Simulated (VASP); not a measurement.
# HgSe (F-43m) in VASP: single point with r2SCAN

Aim: the single point of HgSe with r2SCAN.

Program: VASP 6.6.1. These are calculated values, not measurements. Logs are shortened: lines on timing, memory, paths and dates and some standing lists are left out, and cuts for length are marked.

## Step 1: The cell of the first run

It takes space group F-43m (No. 216, cubic). Conventional cell: a = 5.586 Å, b = 5.586 Å, c = 5.586 Å, α = 90.00°, β = 90.00°, γ = 90.00°. Hg (site symmetry -43m) has 4 Se at 2.42 Å within 3.2 Å. Se (site symmetry -43m) has 4 Hg at 2.42 Å within 3.2 Å.

## Step 2: Single point, r2SCAN (strain -0.080 along x and y, -0.080 along z)

Input file POSCAR:

```
HgSe
1.0
    0.0000000000      2.7931200000      2.7931200000
    2.7931200000      0.0000000000      2.7931200000
    2.7931200000      2.7931200000      0.0000000000
Hg Se
1 1
Direct
    0.0000000000      0.0000000000      0.0000000000
    0.7500000000      0.7500000000      0.7500000000
```

Input file INCAR.step1:

```
PREC = Accurate ; ENCUT = 550
ISMEAR = 0 ; SIGMA = 0.15
LREAL = F ; LASPH = T
NELM = 120 ; NBANDS = 16
GGA = PE ; ALGO = Normal
EDIFF = 1E-5 ; LWAVE = T
LCHARG = F ; GGA_COMPAT = F
```

Input file INCAR.step2:

```
PREC = Accurate ; ENCUT = 550
EDIFF = 1E-6 ; ISMEAR = 0
SIGMA = 0.15 ; LREAL = F
LASPH = T ; NELM = 120
ALGO = Normal ; ISIF = 2
LWAVE = F ; LCHARG = F
METAGGA = R2SCAN ; LMIXTAU = T
NBANDS = 16 ; ISTART = 1
GGA_COMPAT = F
```

Input file KPOINTS:

```
regular mesh
0
Gamma
  14 14 14
```

Potentials or basis: VASP PAW PBE potentials, release 64 (Hg, Se).

Launch:

```console
cat potpaw_PBE.64/Hg/POTCAR potpaw_PBE.64/Se/POTCAR > POTCAR
cp INCAR.step1 INCAR
mpirun -np 1 vasp_std > vasp.out
cp INCAR.step2 INCAR
mpirun -np 1 vasp_std > vasp.out
```

OUTCAR:

```text
PREC = Accurate
   ENCUT = 550
   EDIFF = 1E-6
   ISMEAR = 0
   LREAL = F
   LASPH = T
   NELM = 120
   ISIF = 2
   METAGGA = R2SCAN
   ISTART = 1

 ion  position               nearest neighbor table
   1  0.000  0.000  0.000-   2 2.42   2 2.42   2 2.42   2 2.42
   2  0.750  0.750  0.750-   1 2.42   1 2.42   1 2.42   1 2.42

  LATTYP: Found a face centered cubic cell.
 ALAT       =     5.5862400000

  Lattice vectors:

 A1 = (   0.0000000000,   2.7931200000,   2.7931200000)
 A2 = (   2.7931200000,   0.0000000000,   2.7931200000)
 A3 = (   2.7931200000,   2.7931200000,   0.0000000000)

Analysis of symmetry for initial positions (statically):
=====================================================================
 Subroutine PRICEL returns:
 Original cell was already a primitive cell.

 Routine SETGRP: Setting up the symmetry group for a
 face centered cubic supercell.

 Subroutine GETGRP returns: Found 24 space group operations
 (whereof 24 operations were pure point group operations)
 out of a pool of 48 trial point group operations.

The static configuration has the point symmetry T_d .

Analysis of symmetry for dynamics (positions and initial velocities):
=====================================================================
 Subroutine PRICEL returns:
 Original cell was already a primitive cell.

 Routine SETGRP: Setting up the symmetry group for a
 face centered cubic supercell.

 Subroutine GETGRP returns: Found 24 space group operations
 (whereof 24 operations were pure point group operations)
 out of a pool of 48 trial point group operations.

The dynamic configuration has the point symmetry T_d .

 Subroutine INISYM returns: Found 24 space group operations
 (whereof 24 operations are pure point group operations),
 and found     1 'primitive' translations

----------------------------------------------------------------------------------------

                                     Primitive cell

  volume of cell :      43.5812

  direct lattice vectors                    reciprocal lattice vectors
     0.000000000  2.793120000  2.793120000    -0.179011285  0.179011285  0.179011285
     2.793120000  0.000000000  2.793120000     0.179011285 -0.179011285  0.179011285
     2.793120000  2.793120000  0.000000000     0.179011285  0.179011285 -0.179011285

  length of vectors
     3.950068185  3.950068185  3.950068185     0.310056641  0.310056641  0.310056641

  position of ions in fractional coordinates (direct lattice)
     0.000000000  0.000000000  0.000000000
     0.750000000  0.750000000  0.750000000

  ion indices of the primitive-cell ions
   primitive index   ion index
                 1           1
                 2           2

----------------------------------------------------------------------------------------

 KPOINTS: regular mesh

Automatic generation of k-mesh.
 Grid dimensions read from file:
 generate k-points for:   14   14   14

 Generating k-lattice:

  Cartesian coordinates                     Fractional coordinates (reciprocal lattice)
    -0.012786520  0.012786520  0.012786520     0.071428571  0.000000000  0.000000000
     0.012786520 -0.012786520  0.012786520     0.000000000  0.071428571  0.000000000
     0.012786520  0.012786520 -0.012786520     0.000000000  0.000000000  0.071428571

  Length of vectors
     0.022146903  0.022146903  0.022146903

  Shift w.r.t. Gamma in fractional coordinates (k-lattice)
     0.000000000  0.000000000  0.000000000

 Subroutine IBZKPT returns following result:
 ===========================================

 Found    104 irreducible k-points:

 Following reciprocal coordinates:
            Coordinates               Weight
  0.000000  0.000000  0.000000      1.000000
  0.071429  0.000000  0.000000      8.000000
  0.142857  0.000000  0.000000      8.000000
  0.214286  0.000000  0.000000      8.000000
  0.285714  0.000000  0.000000      8.000000
  0.357143  0.000000  0.000000      8.000000
[... 16 lines left out ...]
  0.214286  0.142857  0.000000     24.000000
  0.285714  0.142857  0.000000     24.000000
 [... further k-points ...]
   k-points           NKPTS =    104   k-points in BZ     NKDIM =    104   number of bands    NBANDS=     16
   number of dos      NEDOS =    301   number of ions     NIONS =      2
   total plane-waves  NPLWV =  27000
   dimension x,y,z NGX =    30 NGY =   30 NGZ =   30
   dimension x,y,z NGXF=    60 NGYF=   60 NGZF=   60
   ions per type =               1   1
   NGX,Y,Z   is equivalent  to a cutoff of  12.63, 12.63, 12.63 a.u.
   NGXF,Y,Z  is equivalent  to a cutoff of  25.25, 25.25, 25.25 a.u.
 SYSTEM =  unknown system
   PREC   = accura    normal or accurate (medium, high low for compatibility)
   ISTART =      1    job   : 0-new  1-cont  2-samecut
   ICHARG =      0    charge: 1-file 2-atom 10-const
   ISPIN  =      1    spin polarized calculation?
   LNONCOLLINEAR =      F non collinear calculations
   LSORBIT =      F    spin-orbit coupling
   LASPH  =      T    aspherical Exc in radial PAW
   ENCUT  =  550.0 eV  40.42 Ry    6.36 a.u.   7.55  7.55  7.55*2*pi/ulx,y,z
   NELM   =    120;   NELMIN=  2; NELMDL=  0     # of ELM steps
   EDIFF  = 0.1E-05   stopping-criterion for ELM
   LREAL  =      F    real-space projection
   EDIFFG = 0.1E-04   stopping-criterion for IOM
   NSW    =      0    number of steps for IOM
   IBRION =     -1    ionic relax: 0-MD 1-quasi-New 2-CG
   NFREE  =      0    steps in history (QN), initial steepest desc. (CG)
   ISIF   =      2    stress and relaxation
   ISYM   =      2    0-nonsym 1-usesym 2-fastsym
   POTIM  = 0.5000    time-step for ionic-motion
   TEBEG  =    0.0;   TEEND  =   0.0 temperature during run
   PSTRESS=    0.0 pullay stress
   NELECT =      18.0000    total number of electrons
   NUPDOWN=      -1.0000    fix difference up-down
   EMIN   =  10.00;   EMAX   =-10.00  energy-range for DOS
   EFERMI =   0.00;   METHOD = LEGACY
   ISMEAR =     0;   SIGMA  =   0.15  broadening in eV -4-tet -1-fermi 0-gaus
   EFERMI_NEDOS =   21; number of points for ismear=-14 and -15
   IALGO  =     38    algorithm
   IMIX   =      4    mixing-type and parameters
     AMIX     =   0.40;   BMIX     =  1.00
     AMIX_MAG =   1.60;   BMIX_MAG =  1.00
  volume/ion in A,a.u.               =      21.79       147.05
  Fermi-wavevector in a.u.,A,eV,Ry     =   1.219175  2.303907 20.223534  1.486388
  Thomas-Fermi vector in A             =   2.354436
   LORBIT       =      0    0 simple, 1 ext, 2 COOP (PROOUT), +10 PAW based schemes
   METAGGA = R2SCAN    functional components
   LHFCALC =     F    Hartree Fock is set to
   AEXX    =    0.0000 exact exchange contribution
   IVDW    =     0    specifies the selected vdW correction
   LEPSILON=     F    determine dielectric tensor
   LRPA    =     F    only Hartree local field effects (RPA)
 non-spin polarized calculation
 Gauss-broadening in eV      SIGMA  =   0.15
  energy-cutoff  :      550.00
  volume of cell :       43.58
 maximum number of plane-waves:      1299
   NGX = 15   NGY = 15   NGZ = 15

 number of electron      17.9999998 magnetization

 Free energy of the ion-electron system (eV)
  ---------------------------------------------------
  ext. energy  EPLUGINS =         0.00000000
  ---------------------------------------------------
  free energy    TOTEN  =       -62.94082718 eV

  energy without entropy =      -62.94066888  energy(sigma->0) =      -62.94074803

 E-fermi :   4.5589     XC(G=0): -10.9912

 val. band max:        4.4464582657   @ k =   0.0000   0.0000   0.0000
 cond. band min:       5.0484294710   @ k =   0.0714   0.0000   0.0000
 fundamental gap:      0.6019712052
 Fermi energy:         4.5589363330

 k-point     1 :       0.0000    0.0000    0.0000
  band No.  band energies     occupation
      1     -11.9122      2.00000
      2      -5.0514      2.00000
      3      -5.0514      2.00000
      4      -5.0514      2.00000
      5      -3.7034      2.00000
      6      -3.7034      2.00000
[... 8 lines left out ...]
     15      16.7596      0.00000
     16      16.7596      0.00000

 k-point     2 :       0.0714    0.0000    0.0000
  band No.  band energies     occupation
      1     -11.8735      2.00000
      2      -5.0478      2.00000
      3      -5.0334      2.00000
      4      -5.0334      2.00000
      5      -3.7061      2.00000
      6      -3.7060      2.00000
[... 8 lines left out ...]
     15      16.0163      0.00000
     16      16.0163      0.00000

 k-point     3 :       0.1429    0.0000    0.0000
  band No.  band energies     occupation
      1     -11.7632      2.00000
      2      -5.0256      2.00000
      3      -4.9842      2.00000
      4      -4.9842      2.00000
      5      -3.7104      2.00000
      6      -3.7104      2.00000
[... 8 lines left out ...]
     15      15.4095      0.00000
     16      15.4095      0.00000

 k-point     4 :       0.2143    0.0000    0.0000
  band No.  band energies     occupation
      1     -11.5994      2.00000
      2      -4.9528      2.00000
      3      -4.9170      2.00000
      4      -4.9170      2.00000
      5      -3.7076      2.00000
      6      -3.7076      2.00000
[... 8 lines left out ...]
     15      15.1635      0.00000
     16      15.1636      0.00000
[... 324 lines left out ...]
 k-point    22 :       0.1429    0.1429    0.0000
  band No.  band energies     occupation
      1     -11.7131      2.00000
      2      -5.0960      2.00000
      3      -4.9199      2.00000
      4      -4.9199      2.00000
      5      -3.7679      2.00000
      6      -3.6621      2.00000
[... 8 lines left out ...]
     15      16.2101      0.00000
     16      16.7283      0.00000

 k-point    23 :       0.2143    0.1429    0.0000
  band No.  band energies     occupation
      1     -11.5903      2.00000
      2      -5.0894      2.00000
      3      -4.8465      2.00000
      4      -4.8448      2.00000
      5      -3.7879      2.00000
      6      -3.6434      2.00000
[... 8 lines left out ...]
     15      16.4797      0.00000
     16      16.8218      0.00000

 k-point    24 :       0.2857    0.1429    0.0000
  band No.  band energies     occupation
      1     -11.4269      2.00000
      2      -5.0260      2.00000
      3      -4.7679      2.00000
      4      -4.7478      2.00000
      5      -3.7823      2.00000
      6      -3.6231      2.00000
[... 8 lines left out ...]
     15      16.4003      0.00000
     16      16.5087      0.00000

 [... further k-points ...]

------------------------ aborting loop because EDIFF is reached ----------------------------------------

  FORCE on cell =-STRESS in cart. coord.  units (eV):
  Direction    XX          YY          ZZ          XY          YZ          ZX
  --------------------------------------------------------------------------------------
  -------------------------------------------------------------------------------------
  Total        9.0303079      9.0303079      9.0303079      0.0000000     -0.0000000      0.0000000
  in kB      331.9818674    331.9818674    331.9818674      0.0000000     -0.0000000      0.0000000
  external PRESSURE =     331.9818674 kB  Pullay stress =       0.0000000 kB

 VOLUME and BASIS-vectors are now :
 -----------------------------------------------------------------------------
  energy-cutoff  :      550.00
  volume of cell :       43.58
      direct lattice vectors                 reciprocal lattice vectors
     0.000000000  2.793120000  2.793120000    -0.179011285  0.179011285  0.179011285
     2.793120000  0.000000000  2.793120000     0.179011285 -0.179011285  0.179011285
     2.793120000  2.793120000  0.000000000     0.179011285  0.179011285 -0.179011285

 POSITION                                       TOTAL-FORCE (eV/Angst)
 -----------------------------------------------------------------------------------
      0.00000      0.00000      0.00000        -0.000000     -0.000000      0.000000
      4.18968      4.18968      4.18968         0.000000      0.000000     -0.000000
 -----------------------------------------------------------------------------------
    total drift:                               -0.000000     -0.000000     -0.000000

  FREE ENERGIE OF THE ION-ELECTRON SYSTEM (eV)
  ---------------------------------------------------
  free  energy   TOTEN  =       -62.9408271818 eV

  energy  without entropy=      -62.9406688799  energy(sigma->0) =      -62.94074803
```

It took 2.4 min on 1 thread of Intel Xeon Platinum 8559C (Emerald Rapids), shared host; peak memory 0.23 GiB.

Results:

```yaml
Free_energy: -62.9408 eV
Pressure: 33.2 GPa
Band_gap_on_the_k_mesh: zero (filled and empty bands touch)
```

Levels at points of the mesh, in eV from the Fermi level:
| k point | band 6 | band 7 | band 8 | band 9 | band 10 | band 11 | band 12 | band 13 |
| --- | --- | --- | --- | --- | --- | --- | --- | --- |
| (0.00, 0.00, 0.00) | -8.26 | -0.40 | -0.11 | -0.11 | -0.11 | 5.26 | 5.26 | 5.26 |
| (0.50, 0.00, 0.00) | -8.03 | -7.65 | -1.75 | -1.75 | 1.28 | 6.28 | 6.28 | 7.63 |
| (0.50, 0.50, 0.00) | -7.62 | -6.81 | -3.88 | -3.88 | 2.53 | 2.89 | 9.76 | 11.66 |

Caveat: the cell differs from its parent crystal (strain -0.080 along x and y, -0.080 along z); the PAW data sets were made with another functional, which shifts forces and pressure a little; spin-orbit coupling is left out, which moves the levels of the heavy elements.
